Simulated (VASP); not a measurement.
# Au (R-3m) in VASP: further runs

The runs below take Au through single point, with r2SCAN.

Program: VASP 6.6.1. These are calculated values, not measurements. Logs are shortened: lines on timing, memory, paths and dates and some standing lists are left out, and cuts for length are marked.

### Step 1. The cell of the first run

It takes space group R-3m (No. 166, trigonal). Conventional cell: a = 2.580 Å, b = 2.580 Å, c = 8.910 Å, α = 90.00°, β = 90.00°, γ = 120.00°. Au (site symmetry -3m) has 12 Au at 2.58 to 3.32 Å within 3.4 Å.

### Step 2. Single point, r2SCAN

File POSCAR:

```
Au
1.0
    0.4986001184      2.3227468929      2.3227468929
    2.3227468929      0.4986001184      2.3227468929
    2.3227468929      2.3227468929      0.4986001184
Au
1
Direct
    0.0000000000      0.0000000000      0.0000000000
```

File INCAR.step1:

```
ALGO = Normal
EDIFF = 1E-4
ENCUT = 520
GGA = PE
ISMEAR = 0
LASPH = T
LCHARG = F
LREAL = F
LWAVE = T
NBANDS = 12
NELM = 100
PREC = Accurate
SIGMA = 0.15
```

File INCAR.step2:

```
ALGO = Normal
EDIFF = 1E-6
ENCUT = 520
ISIF = 2
ISMEAR = 0
ISTART = 1
LASPH = T
LCHARG = T
LELF = T
LMIXTAU = T
LREAL = F
LVHAR = T
LWAVE = F
METAGGA = R2SCAN
NBANDS = 12
NELM = 100
PREC = Accurate
SIGMA = 0.15
```

File KPOINTS:

```
k-points
0
Gamma
  22 22 22
```

Potentials or basis: VASP PAW PBE potentials, release 64 (Au).

The run is started by

```
> cat potpaw_PBE.64/Au/POTCAR > POTCAR
> cp INCAR.step1 INCAR
> mpirun -np 1 vasp_std > vasp.out
> cp INCAR.step2 INCAR
> mpirun -np 1 vasp_std > vasp.out
```

OUTCAR:

```text
EDIFF = 1E-6
   ENCUT = 520
   ISIF = 2
   ISMEAR = 0
   ISTART = 1
   LASPH = T
   LREAL = F
   METAGGA = R2SCAN
   NELM = 100
   PREC = Accurate

 ion  position               nearest neighbor table
   1  0.000  0.000  0.000-

  LATTYP: Found a trigonal (rhomboedric) cell.
 ALAT       =     3.3224852648
 COS(alpha) =     0.6985651702

  Lattice vectors:

 A1 = (   0.4986001184,   2.3227468929,   2.3227468929)
 A2 = (   2.3227468929,   0.4986001184,   2.3227468929)
 A3 = (   2.3227468929,   2.3227468929,   0.4986001184)

Analysis of symmetry for initial positions (statically):
=====================================================================
 Subroutine PRICEL returns:
 Original cell was already a primitive cell.

 Routine SETGRP: Setting up the symmetry group for a
 trigonal (rhombohedral) supercell.

 Subroutine GETGRP returns: Found 12 space group operations
 (whereof 12 operations were pure point group operations)
 out of a pool of 12 trial point group operations.

The static configuration has the point symmetry D_3d.

Analysis of symmetry for dynamics (positions and initial velocities):
=====================================================================
 Subroutine PRICEL returns:
 Original cell was already a primitive cell.

 Routine SETGRP: Setting up the symmetry group for a
 trigonal (rhombohedral) supercell.

 Subroutine GETGRP returns: Found 12 space group operations
 (whereof 12 operations were pure point group operations)
 out of a pool of 12 trial point group operations.

The dynamic configuration has the point symmetry D_3d.

 Subroutine INISYM returns: Found 12 space group operations
 (whereof 12 operations are pure point group operations),
 and found     1 'primitive' translations

----------------------------------------------------------------------------------------

                                     Primitive cell

  volume of cell :      17.1170

  direct lattice vectors                    reciprocal lattice vectors
     0.498600118  2.322746893  2.322746893    -0.300668436  0.247533066  0.247533066
     2.322746893  0.498600118  2.322746893     0.247533066 -0.300668436  0.247533066
     2.322746893  2.322746893  0.498600118     0.247533066  0.247533066 -0.300668436

  length of vectors
     3.322485265  3.322485265  3.322485265     0.461461532  0.461461532  0.461461532

  position of ions in fractional coordinates (direct lattice)
     0.000000000  0.000000000  0.000000000

  ion indices of the primitive-cell ions
   primitive index   ion index
                 1           1

----------------------------------------------------------------------------------------

 KPOINTS: k-points

Automatic generation of k-mesh.
 Grid dimensions read from file:
 generate k-points for:   22   22   22

 Generating k-lattice:

  Cartesian coordinates                     Fractional coordinates (reciprocal lattice)
    -0.013666747  0.011251503  0.011251503     0.045454545  0.000000000  0.000000000
     0.011251503 -0.013666747  0.011251503     0.000000000  0.045454545  0.000000000
     0.011251503  0.011251503 -0.013666747     0.000000000  0.000000000  0.045454545

  Length of vectors
     0.020975524  0.020975524  0.020975524

  Shift w.r.t. Gamma in fractional coordinates (k-lattice)
     0.000000000  0.000000000  0.000000000

 Subroutine IBZKPT returns following result:
 ===========================================

 Found   1024 irreducible k-points:

 Following reciprocal coordinates:
            Coordinates               Weight
  0.000000  0.000000  0.000000      1.000000
  0.045455  0.000000  0.000000      6.000000
  0.090909  0.000000  0.000000      6.000000
  0.136364  0.000000  0.000000      6.000000
  0.181818  0.000000 -0.000000      6.000000
  0.227273  0.000000  0.000000      6.000000
[... 16 lines left out ...]
  0.500000  0.045455 -0.000000     12.000000
 -0.454545  0.045455 -0.000000     12.000000
 [... further k-points ...]
   k-points           NKPTS =   1024   k-points in BZ     NKDIM =   1024   number of bands    NBANDS=     12
   number of dos      NEDOS =    301   number of ions     NIONS =      1
   total plane-waves  NPLWV =  21952
   dimension x,y,z NGX =    28 NGY =   28 NGZ =   28
   dimension x,y,z NGXF=    56 NGYF=   56 NGZF=   56
   ions per type =               1
   NGX,Y,Z   is equivalent  to a cutoff of  14.01, 14.01, 14.01 a.u.
   NGXF,Y,Z  is equivalent  to a cutoff of  28.02, 28.02, 28.02 a.u.
 SYSTEM =  unknown system
   PREC   = accura    normal or accurate (medium, high low for compatibility)
   ISTART =      1    job   : 0-new  1-cont  2-samecut
   ICHARG =      0    charge: 1-file 2-atom 10-const
   ISPIN  =      1    spin polarized calculation?
   LNONCOLLINEAR =      F non collinear calculations
   LSORBIT =      F    spin-orbit coupling
   LASPH  =      T    aspherical Exc in radial PAW
   ENCUT  =  520.0 eV  38.22 Ry    6.18 a.u.   6.18  6.18  6.18*2*pi/ulx,y,z
   NELM   =    100;   NELMIN=  2; NELMDL=  0     # of ELM steps
   EDIFF  = 0.1E-05   stopping-criterion for ELM
   LREAL  =      F    real-space projection
   EDIFFG = 0.1E-04   stopping-criterion for IOM
   NSW    =      0    number of steps for IOM
   IBRION =     -1    ionic relax: 0-MD 1-quasi-New 2-CG
   NFREE  =      0    steps in history (QN), initial steepest desc. (CG)
   ISIF   =      2    stress and relaxation
   ISYM   =      2    0-nonsym 1-usesym 2-fastsym
   POTIM  = 0.5000    time-step for ionic-motion
   TEBEG  =    0.0;   TEEND  =   0.0 temperature during run
   PSTRESS=    0.0 pullay stress
   NELECT =      11.0000    total number of electrons
   NUPDOWN=      -1.0000    fix difference up-down
   EMIN   =  10.00;   EMAX   =-10.00  energy-range for DOS
   EFERMI =   0.00;   METHOD = LEGACY
   ISMEAR =     0;   SIGMA  =   0.15  broadening in eV -4-tet -1-fermi 0-gaus
   EFERMI_NEDOS =   21; number of points for ismear=-14 and -15
   IALGO  =     38    algorithm
   IMIX   =      4    mixing-type and parameters
     AMIX     =   0.40;   BMIX     =  1.00
     AMIX_MAG =   1.60;   BMIX_MAG =  1.00
  volume/ion in A,a.u.               =      17.12       115.51
  Fermi-wavevector in a.u.,A,eV,Ry     =   1.412742  2.669696 27.155058  1.995840
  Thomas-Fermi vector in A             =   2.534459
   LORBIT       =      0    0 simple, 1 ext, 2 COOP (PROOUT), +10 PAW based schemes
   METAGGA = R2SCAN    functional components
   LHFCALC =     F    Hartree Fock is set to
   AEXX    =    0.0000 exact exchange contribution
   IVDW    =     0    specifies the selected vdW correction
   LEPSILON=     F    determine dielectric tensor
   LRPA    =     F    only Hartree local field effects (RPA)
 non-spin polarized calculation
 Gauss-broadening in eV      SIGMA  =   0.15
  energy-cutoff  :      520.00
  volume of cell :       17.12
 maximum number of plane-waves:       473
 NGX is ok and might be reduce to    28

 number of electron      11.0000000 magnetization

 Free energy of the ion-electron system (eV)
  ---------------------------------------------------
  ext. energy  EPLUGINS =         0.00000000
  ---------------------------------------------------
  free energy    TOTEN  =       -50.15090738 eV

  energy without entropy =      -50.14876132  energy(sigma->0) =      -50.14983435

 E-fermi :   9.0947     XC(G=0): -13.4355

 val. band max:        9.0657954632   @ k =   0.5000   0.2273   0.0909
 cond. band min:       9.0992501848   @ k =  -0.3636   0.2727   0.2727
 fundamental gap:      0.0334547216
 Fermi energy:         9.0946532698

 k-point     1 :       0.0000    0.0000    0.0000
  band No.  band energies     occupation
      1      -1.2934      2.00000
      2       2.7622      2.00000
      3       3.9095      2.00000
      4       3.9095      2.00000
      5       6.7805      2.00000
      6       6.7805      2.00000
      7      18.6216      0.00000
      8      26.9832      0.00000
      9      28.0890      0.00000
     10      33.5782      0.00000
     11      33.5782      0.00000
     12      37.6590      0.00000

 k-point     2 :       0.0455    0.0000    0.0000
  band No.  band energies     occupation
      1      -1.1908      2.00000
      2       2.8024      2.00000
      3       3.8585      2.00000
      4       3.9801      2.00000
      5       6.6835      2.00000
      6       6.7582      2.00000
      7      18.7746      0.00000
      8      27.1253      0.00000
      9      28.0692      0.00000
     10      32.9035      0.00000
     11      33.6026      0.00000
     12      37.1321      0.00000

 k-point     3 :       0.0909    0.0000    0.0000
  band No.  band energies     occupation
      1      -0.8901      2.00000
      2       2.9181      2.00000
      3       3.7217      2.00000
      4       4.1895      2.00000
      5       6.4151      2.00000
      6       6.6933      2.00000
      7      19.1997      0.00000
      8      27.4471      0.00000
      9      28.0603      0.00000
     10      31.6068      0.00000
     11      33.6645      0.00000
     12      35.9170      0.00000
[... 286 lines left out ...]
 k-point    23 :       0.5000    0.0455   -0.0000
  band No.  band energies     occupation
      1       0.7129      2.00000
      2       3.0111      2.00000
      3       5.6920      2.00000
      4       5.8212      2.00000
      5       7.8990      2.00000
      6      10.0301      0.00000
      7      15.2024      0.00000
      8      21.1406      0.00000
      9      26.8683      0.00000
     10      28.2816      0.00000
     11      30.6260      0.00000
     12      33.1568      0.00000

 k-point    24 :      -0.4545    0.0455   -0.0000
  band No.  band energies     occupation
      1       0.7111      2.00000
      2       3.0280      2.00000
      3       5.6937      2.00000
      4       5.7691      2.00000
      5       7.8893      2.00000
      6       9.9866      0.00000
      7      15.3007      0.00000
      8      21.2952      0.00000
      9      26.9103      0.00000
     10      28.2638      0.00000
     11      30.6054      0.00000
     12      32.7555      0.00000

 [... further k-points ...]

------------------------ aborting loop because EDIFF is reached ----------------------------------------

  FORCE on cell =-STRESS in cart. coord.  units (eV):
  Direction    XX          YY          ZZ          XY          YZ          ZX
  --------------------------------------------------------------------------------------
  -------------------------------------------------------------------------------------
  Total        3.5923161      3.5923161      3.5923161     -1.5574754     -1.5574754     -1.5574754
  in kB      336.2456510    336.2456510    336.2456510   -145.7818119   -145.7818119   -145.7818119
  external PRESSURE =     336.2456510 kB  Pullay stress =       0.0000000 kB

 VOLUME and BASIS-vectors are now :
 -----------------------------------------------------------------------------
  energy-cutoff  :      520.00
  volume of cell :       17.12
      direct lattice vectors                 reciprocal lattice vectors
     0.498600118  2.322746893  2.322746893    -0.300668436  0.247533066  0.247533066
     2.322746893  0.498600118  2.322746893     0.247533066 -0.300668436  0.247533066
     2.322746893  2.322746893  0.498600118     0.247533066  0.247533066 -0.300668436

 POSITION                                       TOTAL-FORCE (eV/Angst)
 -----------------------------------------------------------------------------------
      0.00000      0.00000      0.00000         0.000000     -0.000000      0.000000
 -----------------------------------------------------------------------------------
    total drift:                               -0.000000      0.000000     -0.000000

  FREE ENERGIE OF THE ION-ELECTRON SYSTEM (eV)
  ---------------------------------------------------
  free  energy   TOTEN  =       -50.1509073780 eV

  energy  without entropy=      -50.1487613173  energy(sigma->0) =      -50.14983435
```

It took 63 min on 1 thread of Intel Xeon 8259CL, shared host; peak memory 0.31 GiB.

Results:

| Property | Result |
| --- | --- |
| Free energy | -50.1509 eV |
| Pressure | 33.6 GPa |
| Band gap on the k mesh | zero (an odd number of electrons rules out a gap without spin polarisation) |

Caveat: the cell stands under pressure; the PAW data sets were made with another functional, which shifts forces and pressure a little; spin-orbit coupling is left out, which moves the levels of the heavy elements.

### Step 3. Single point, r2SCAN

File POSCAR:

```
Au
1.0
   -0.6467222448      1.7784861733      1.7784861733
    1.7784861733     -0.6467222448      1.7784861733
    1.7784861733      1.7784861733     -0.6467222448
Au
1
Direct
    0.0000000000      0.0000000000      0.0000000000
```

File INCAR.step1:

```
SYSTEM = Au
PREC = Accurate ; ENCUT = 520
ISMEAR = 0 ; SIGMA = 0.15
LREAL = .False. ; LASPH = .True.
NELM = 60 ; NBANDS = 12
GGA = PE ; ALGO = Normal
EDIFF = 1E-4 ; LWAVE = .True.
LCHARG = .False.
```

File INCAR.step2:

```
SYSTEM = Au
PREC = Accurate ; ENCUT = 520
EDIFF = 1E-6 ; ISMEAR = 0
SIGMA = 0.15 ; LREAL = .False.
LASPH = .True. ; NELM = 60
ALGO = Normal ; ISIF = 2
LWAVE = .False. ; LCHARG = .True.
METAGGA = R2SCAN ; LMIXTAU = .True.
LELF = .True. ; LVHAR = .True.
NBANDS = 12 ; ISTART = 1
```

File KPOINTS:

```
regular mesh
0
Gamma
  22 22 22
  0 0 0
```

Potentials or basis: VASP PAW PBE potentials, release 64 (Au).

The run is started by

```
> cat potpaw_PBE.64/Au/POTCAR > POTCAR
> cp INCAR.step1 INCAR
> mpirun -np 1 vasp_std > vasp.out
> cp INCAR.step2 INCAR
> mpirun -np 1 vasp_std > vasp.out
```

Run time: 22 min. Hardware: 1 thread of Intel Xeon 8259CL, shared host; peak memory 0.27 GiB.

The run converged. Its results:

```yaml
Free_energy: -50.2380 eV
Pressure: 27.8 GPa
Band_gap_on_the_k_mesh: zero (an odd number of electrons rules out a gap without spin polarisation)
```

Stress tensor (GPa, compression positive):
```
27.78  3.86  3.86
 3.86 27.78  3.86
 3.86  3.86 27.78
```

Levels at points of the mesh, in eV from the Fermi level:
```tsv
k point	band 4	band 5	band 6	band 7	band 8	band 9
(0.00, 0.00, 0.00)	-1.83	-1.83	-1.72	14.98	16.19	16.19
(0.50, 0.00, 0.00)	-3.20	-1.67	-1.07	3.12	17.36	18.37
(0.50, 0.50, 0.00)	-3.00	-0.04	2.91	5.58	8.24	14.14
(0.50, 0.50, 0.50)	0.01	0.01	6.15	11.42	11.57	11.57
```

Caveat: the cell stands under pressure; the PAW data sets were made with another functional, which shifts forces and pressure a little; spin-orbit coupling is left out, which moves the levels of the heavy elements.

The gap in the log of VASP goes by the Fermi energy; the results here count the filled bands.